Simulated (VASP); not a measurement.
## Li32F33 (a cell with a defect): single point with PBEsol

System: Li32F33 (a cell with a defect).

```
CELL_PARAMETERS angstrom
8.01519 0.00000 0.00000
0.00000 8.01519 0.00000
0.00000 0.00000 8.01519
ATOMIC_POSITIONS crystal
F 0.25040 0.99845 0.99956
F 0.25051 0.99955 0.50052
F 0.25050 0.49943 0.00063
F 0.16573 0.41469 0.41761
F 0.75033 0.99928 0.00034
F 0.74937 0.99833 0.50038
F 0.74949 0.49935 0.99954
F 0.75062 0.49946 0.50052
F 0.00080 0.24975 0.99679
F 0.97382 0.22277 0.51478
F 0.99684 0.75343 0.99969
F 0.00037 0.74939 0.50045
F 0.50448 0.24579 0.99967
F 0.50044 0.24935 0.50045
F 0.49986 0.74882 0.00343
F 0.52360 0.77248 0.48910
F 0.00091 0.99617 0.25082
F 0.99687 0.99834 0.75463
F 0.97499 0.51327 0.22443
F 0.00043 0.49950 0.75045
F 0.50441 0.99884 0.24673
F 0.49975 0.00198 0.74986
F 0.50039 0.49928 0.25044
F 0.52278 0.48848 0.77330
F 0.26434 0.22396 0.22445
F 0.25056 0.24938 0.75043
F 0.25033 0.74932 0.25044
F 0.23951 0.77174 0.77333
F 0.74721 0.24985 0.25081
F 0.74938 0.24582 0.75463
F 0.74989 0.75337 0.24672
F 0.75304 0.74870 0.74988
F 0.32666 0.57565 0.57532
Li 0.99994 0.00243 0.00341
Li 0.99483 0.99564 0.50066
Li 0.99533 0.49929 0.99691
Li 0.98925 0.50582 0.50695
Li 0.50080 0.99636 0.99744
Li 0.50547 0.00190 0.49994
Li 0.50505 0.49914 0.00301
Li 0.51230 0.49468 0.49546
Li 0.25034 0.24427 0.99691
Li 0.25690 0.23822 0.50692
Li 0.25019 0.75399 0.00303
Li 0.24562 0.76123 0.49544
Li 0.75348 0.24889 0.00341
Li 0.74668 0.24378 0.50066
Li 0.74740 0.74975 0.99744
Li 0.75300 0.75441 0.49995
Li 0.25057 0.99621 0.24480
Li 0.25001 0.00160 0.75560
Li 0.25585 0.50475 0.24049
Li 0.24637 0.49533 0.76143
Li 0.75344 0.00239 0.24988
Li 0.74740 0.99635 0.75085
Li 0.74725 0.49951 0.24479
Li 0.75265 0.49897 0.75561
Li 0.02321 0.27219 0.27457
Li 0.99440 0.24333 0.74889
Li 0.99455 0.74792 0.24418
Li 0.00204 0.75472 0.75616
Li 0.49899 0.24351 0.24420
Li 0.50577 0.25101 0.75613
Li 0.50590 0.75483 0.25204
Li 0.47932 0.72830 0.72850
```

| Property | Result |
| --- | --- |
| Program | VASP 6.6.1 |
| Task | single point |
| Functional | PBEsol |
| Potentials or basis | VASP PAW PBE potentials, release 64 (F, Li_sv) |
| Cutoff | 520 eV |
| k mesh | 1 × 1 × 1, shifted |
| Occupations | fermi-dirac, width 0.05 eV |
| Spin | no spin polarisation |

```json
{
  "Largest force": "0.030 eV/Å"
}
```

Forces on the atoms (eV/Å):
```
F   -0.001  0.000  0.000
F    0.003 -0.004  0.003
F    0.003 -0.004  0.006
F    0.014  0.015  0.008
F    0.002 -0.005  0.002
F    0.002  0.001 -0.001
F   -0.003 -0.005 -0.004
F    0.004 -0.004  0.003
F   -0.001  0.001  0.010
F    0.021  0.020 -0.007
F    0.000 -0.001  0.001
F    0.003 -0.003  0.003
F   -0.001 -0.001  0.000
F    0.004 -0.004  0.003
F    0.000  0.000 -0.010
F   -0.021 -0.019  0.000
F    0.000  0.008  0.004
F   -0.002  0.003 -0.002
F    0.014 -0.002  0.019
F    0.002 -0.004  0.002
F   -0.001 -0.001  0.001
F    0.000 -0.005 -0.004
F    0.003 -0.004  0.004
F   -0.015  0.000 -0.020
F   -0.008  0.015  0.021
F    0.003 -0.005  0.003
F    0.003 -0.004  0.004
F    0.000 -0.015 -0.021
F    0.008  0.002  0.002
F    0.003 -0.002 -0.002
F   -0.002  0.000  0.002
F   -0.008  0.000 -0.004
F   -0.015 -0.013 -0.009
Li   0.000  0.001 -0.001
Li   0.014 -0.015  0.000
Li   0.008  0.001 -0.019
Li  -0.013  0.008  0.005
Li   0.000  0.001  0.000
Li  -0.015  0.017 -0.001
Li  -0.011 -0.002  0.017
Li   0.019 -0.004 -0.006
Li   0.001  0.013 -0.019
Li   0.002 -0.011  0.004
Li  -0.001 -0.008  0.018
Li  -0.006  0.022 -0.005
Li   0.000  0.000  0.000
Li  -0.017  0.018  0.000
Li  -0.001  0.000 -0.001
Li   0.017 -0.012 -0.001
Li   0.000 -0.016  0.013
Li   0.000  0.017 -0.016
Li   0.008  0.011 -0.026
Li  -0.010 -0.008  0.026
Li  -0.002  0.001 -0.001
Li  -0.001  0.000  0.001
Li  -0.018 -0.001  0.014
Li   0.015 -0.001 -0.017
Li  -0.008 -0.006 -0.017
Li   0.013  0.015  0.004
Li   0.013  0.003  0.013
Li  -0.001 -0.011 -0.015
Li   0.002  0.014  0.013
Li  -0.014 -0.001 -0.013
Li  -0.015 -0.012 -0.003
Li   0.006  0.009  0.014
```

Levels at points of the mesh, in eV from the Fermi level:
```csv
k point,band 162,band 163,band 164,band 165,band 166,band 167
"(0.25, 0.25, 0.25)",-2.27,-2.25,-1.40,6.28,7.21,7.21
```

Run time: 15 min on 1 thread of Intel(R) Xeon(R) Platinum 8259CL CPU @ 2.50GHz (Skylake/Cascade Lake), on a shared host, peak memory 0.61 GiB.

Caveat: the cell carries a net charge on a neutralising background, which shifts energy and pressure; the cell is charged against a uniform background, so pressure and absolute levels hang on convention; the PAW data sets were made with another functional, which shifts forces and pressure a little.
